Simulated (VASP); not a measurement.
# Pr4O (Pm-3m) in VASP: elastic constants with PBE

Aim: the elastic constants of Pr4O with PBE.

Everything below comes from runs of VASP 6.6.1. Logs are shortened: lines on timing, memory, paths and dates and some standing lists are left out, and cuts for length are marked.

## (1) The cell of the first run

Symmetry: Pm-3m, No. 221, cubic system. The conventional cell has a = 5.183 Å, b = 5.183 Å, c = 5.183 Å, α = 90.00°, β = 90.00°, γ = 90.00°. Within 3.4 Å of Pr (site symmetry 4/mmm) lie 2 O at 2.59 Å. Pr (site symmetry m-3m) has 12 Pr at 3.67 Å and 8 O at 4.49 Å within 4.8 Å. O (site symmetry m-3m) has 6 Pr at 2.59 Å within 3.4 Å.

## (2) Elastic constants, PBE

File INCAR:

```
SYSTEM = Pr4O
PREC = Accurate
ENCUT = 600
EDIFF = 1E-8
ISMEAR = -1
SIGMA = 0.15
LREAL = .FALSE.
LASPH = .TRUE.
NELM = 200
ALGO = Normal
ISIF = 3
LWAVE = .FALSE.
LCHARG = .TRUE.
GGA = PE
NBANDS = 33
IBRION = 6
NFREE = 2
POTIM = 0.015
NSW = 1
GGA_COMPAT = .FALSE.
LMAXMIX = 6
KPAR = 4
```

File KPOINTS:

```
Automatic mesh
0
G
  8 8 8
  0 0 0
```

File POSCAR:

```
Pr4O
1.0
    5.1833281506      0.0000000000      0.0000000000
    0.0000000000      5.1833281506      0.0000000000
    0.0000000000      0.0000000000      5.1833281506
Pr O
4 1
Direct
    0.0000000000      0.5000000000      0.5000000000
    0.5000000000      0.5000000000      0.0000000000
    0.5000000000      0.0000000000      0.5000000000
    0.0000000000      0.0000000000      0.0000000000
    0.5000000000      0.5000000000      0.5000000000
```

Potentials or basis: VASP PAW PBE potentials, release 64 (Pr_3, O), 4f in core.

Run with:

```bash
cat potpaw_PBE.64/Pr_3/POTCAR potpaw_PBE.64/O/POTCAR > POTCAR
mpirun -np 4 vasp_std > vasp.out
```

OUTCAR:

```text
SYSTEM = Pr4O
   PREC = Accurate
   ENCUT = 600
   EDIFF = 1E-8
   ISMEAR = -1
   LREAL = .FALSE.
   LASPH = .TRUE.
   NELM = 200
   ISIF = 3
   GGA = PE
   IBRION = 6
   NFREE = 2
   POTIM = 0.015
   NSW = 1

 ion  position               nearest neighbor table
   1  0.000  0.500  0.500-   5 2.59   5 2.59   4 3.67   2 3.67   2 3.67   4 3.67   3 3.67   4 3.67
                             4 3.67   2 3.67   3 3.67   3 3.67   2 3.67   3 3.67
   2  0.500  0.500  0.000-   5 2.59   5 2.59   4 3.67   1 3.67   1 3.67   3 3.67   3 3.67   3 3.67
                             4 3.67   3 3.67   1 3.67   4 3.67   1 3.67   4 3.67
   3  0.500  0.000  0.500-   5 2.59   5 2.59   4 3.67   1 3.67   2 3.67   4 3.67   1 3.67   2 3.67
                             2 3.67   2 3.67   1 3.67   4 3.67   4 3.67   1 3.67
   4  0.000  0.000  0.000-   1 3.67   2 3.67   3 3.67   1 3.67   3 3.67   1 3.67   2 3.67   1 3.67
                             2 3.67   3 3.67   3 3.67   2 3.67
   5  0.500  0.500  0.500-   1 2.59   2 2.59   3 2.59   2 2.59   3 2.59   1 2.59

  LATTYP: Found a simple cubic cell.
 ALAT       =     5.1833281506

  Lattice vectors:

 A1 = (   5.1833281506,   0.0000000000,   0.0000000000)
 A2 = (   0.0000000000,   5.1833281506,   0.0000000000)
 A3 = (   0.0000000000,   0.0000000000,   5.1833281506)

Analysis of symmetry for initial positions (statically):
=====================================================================
 Subroutine PRICEL returns:
 Original cell was already a primitive cell.

 Routine SETGRP: Setting up the symmetry group for a
 simple cubic supercell.

 Subroutine GETGRP returns: Found 48 space group operations
 (whereof 48 operations were pure point group operations)
 out of a pool of 48 trial point group operations.

The static configuration has the point symmetry O_h .

Analysis of symmetry for dynamics (positions and initial velocities):
=====================================================================
 Subroutine PRICEL returns:
 Original cell was already a primitive cell.

 Routine SETGRP: Setting up the symmetry group for a
 simple cubic supercell.

 Subroutine GETGRP returns: Found 48 space group operations
 (whereof 48 operations were pure point group operations)
[... 1240 lines left out ...]
 cond. band min:       4.1412797587   @ k =   0.0000   0.5000   0.3750
 fundamental gap:      0.0346931557
 Fermi energy:         4.1247651724

 k-point     1 :       0.0000    0.0000    0.0000
  band No.  band energies     occupation
      1     -32.2478      2.00000
      2     -32.0584      2.00000
      3     -32.0583      2.00000
      4     -31.8773      2.00000
      5     -14.7626      2.00000
      6     -14.7597      2.00000
[... 887 lines left out ...]
  FREE ENERGIE OF THE ION-ELECTRON SYSTEM (eV)
  ---------------------------------------------------
  free  energy   TOTEN  =       -29.4311665431 eV

  energy  without entropy=      -29.0546979671  energy(sigma->0) =      -29.24293226

 INTERNAL STRAIN TENSORS FROM STRAINED CELLS
 ============================================

 INTERNAL STRAIN TENSOR FOR ION    1 for displacements in x,y,z  (eV/Angst):
          X           Y           Z          XY          YZ          ZX
  --------------------------------------------------------------------------------
  x     0.00000     0.00000     0.00000     0.00000     0.00000     0.00000
  y     0.00000     0.00000     0.00000     0.00000     0.00000     0.00000
  z     0.00000     0.00000     0.00000     0.00000     0.00000     0.00000

 INTERNAL STRAIN TENSORS FROM DISPLACED ATOMS
 ============================================

 INTERNAL STRAIN TENSOR FOR ION    1 for displacements in x,y,z  (eV/Angst):
          X           Y           Z          XY          YZ          ZX
  --------------------------------------------------------------------------------
  x     0.00000     0.00000     0.00000     0.00000     0.00000     0.00000
  y     0.00000     0.00000     0.00000     0.00000     0.00000     0.00000
  z     0.00000     0.00000     0.00000     0.00000     0.00000     0.00000

 INTERNAL STRAIN TENSOR FOR ION    5 for displacements in x,y,z  (eV/Angst):
          X           Y           Z          XY          YZ          ZX
  --------------------------------------------------------------------------------
  x     0.00000     0.00000     0.00000     0.00000     0.00000     0.00000
  y     0.00000     0.00000     0.00000     0.00000     0.00000     0.00000
  z     0.00000     0.00000     0.00000     0.00000     0.00000     0.00000

 Eigenvectors and eigenvalues of the dynamical matrix
 ----------------------------------------------------

   1 f  =    7.395000 THz    46.464158 2PiTHz  246.670662 cm-1    30.583251 meV
             X         Y         Z           dx          dy          dz
      0.000000  2.591664  2.591664     0.119098    0.018457    0.000000
      2.591664  2.591664  0.000000     0.055930    0.018457   -0.000000
      2.591664  0.000000  2.591664     0.055930    0.039302    0.000000
      0.000000  0.000000  0.000000     0.084967    0.028039   -0.000000
      2.591664  2.591664  2.591664    -0.934953   -0.308530    0.000000
[... 105 lines left out ...]
  15 f/i=    0.003377 THz     0.021218 2PiTHz    0.112643 cm-1     0.013966 meV
             X         Y         Z           dx          dy          dz
      0.000000  2.591664  2.591664    -0.010019   -0.006557   -0.492816
      2.591664  2.591664  0.000000    -0.010017   -0.006557   -0.492923
      2.591664  0.000000  2.591664    -0.010017   -0.006558   -0.492816
      0.000000  0.000000  0.000000    -0.010019   -0.006558   -0.492915
      2.591664  2.591664  2.591664    -0.003385   -0.002216   -0.166548

--------------------------------------------------------------------------------------------------------

 ELASTIC MODULI CONTR FROM IONIC RELAXATION (kBar)
 Direction    XX          YY          ZZ          XY          YZ          ZX
 --------------------------------------------------------------------------------
 XX           0.0000      0.0000      0.0000      0.0000      0.0000      0.0000
 YY           0.0000      0.0000      0.0000      0.0000      0.0000      0.0000
 ZZ           0.0000      0.0000      0.0000      0.0000      0.0000      0.0000
 XY           0.0000      0.0000      0.0000      0.0000      0.0000      0.0000
 YZ           0.0000      0.0000      0.0000      0.0000      0.0000      0.0000
 ZX           0.0000      0.0000      0.0000      0.0000      0.0000      0.0000
 --------------------------------------------------------------------------------

 TOTAL ELASTIC MODULI (kBar)
 Direction    XX          YY          ZZ          XY          YZ          ZX
 --------------------------------------------------------------------------------
 XX         702.8292    420.9763    420.9763     -0.0000      0.0000      0.0000
 YY         420.9763    702.8292    420.9763      0.0000      0.0000      0.0000
 ZZ         420.9763    420.9763    702.8292     -0.0000     -0.0000     -0.0000
 XY          -0.0000      0.0000     -0.0000    352.7191      0.0000      0.0000
 YZ           0.0000      0.0000     -0.0000      0.0000    352.7191      0.0000
 ZX           0.0000      0.0000     -0.0000      0.0000      0.0000    352.7191
 --------------------------------------------------------------------------------
```

OSZICAR:

```text
N       E                     dE             d eps       ncg     rms          rms(c)
DAV:   1     0.458083388202E+03    0.45808E+03   -0.26274E+04  2310   0.159E+03
[... 293 lines left out ...]
DAV:   3    -0.294312456266E+02    0.25064E-03   -0.17213E-03  7048   0.143E-01    0.544E-02
DAV:   4    -0.294311570944E+02    0.88532E-04   -0.44615E-04  5981   0.918E-02    0.174E-02
DAV:   5    -0.294311667404E+02   -0.96460E-05   -0.76148E-05  5706   0.310E-02    0.151E-02
DAV:   6    -0.294311678556E+02   -0.11152E-05   -0.10611E-05  6919   0.146E-02    0.762E-03
DAV:   7    -0.294311664748E+02    0.13808E-05   -0.61808E-06  5996   0.986E-03    0.128E-03
DAV:   8    -0.294311665517E+02   -0.76961E-07   -0.94116E-07  5937   0.347E-03    0.833E-04
DAV:   9    -0.294311665431E+02    0.86757E-08   -0.67268E-08  4841   0.115E-03
  21 F= -.29431167E+02 E0= -.29242932E+02  d E =-.376469E+00
```

Wall time 21 min (4 MPI ranks of Intel Xeon 6975P-C (Granite Rapids), shared host); peak memory 1.3 GiB.

Results:

```yaml
Elastic_constants_C11_C12_C44: 70, 42, 35 GPa
Voigt_bulk_modulus: 51 GPa
Highest_phonon_frequency_at_Γ_LO-TO_splitting_left_out: 247 cm⁻¹
```

Phonon frequencies in cm⁻¹ (negative: imaginary):
```tsv
q point	frequencies
(0.000, 0.000, 0.000)	0 0 0 93 93 93 102 102 102 112 112 112 247 247 247
```

Elastic tensor in Voigt notation (GPa, in the Cartesian axes of the cell as first typed):
```
70 42 42  0  0  0
42 70 42  0  0  0
42 42 70  0  0  0
 0  0  0 35  0  0
 0  0  0  0 35  0
 0  0  0  0  0 35
```

Clamped-ion elastic tensor (GPa):
```
70 42 42  0  0  0
42 70 42  0  0  0
42 42 70  0  0  0
 0  0  0 35  0  0
 0  0  0  0 35  0
 0  0  0  0  0 35
```

Caveat: spin-orbit coupling is left out, which moves the levels of the heavy elements; the 4f electrons are frozen in the core, so they carry no moment and show no levels; the run has no spin polarisation. Spin polarisation is off, so any magnetic state and its effect on volume and gap are missing.
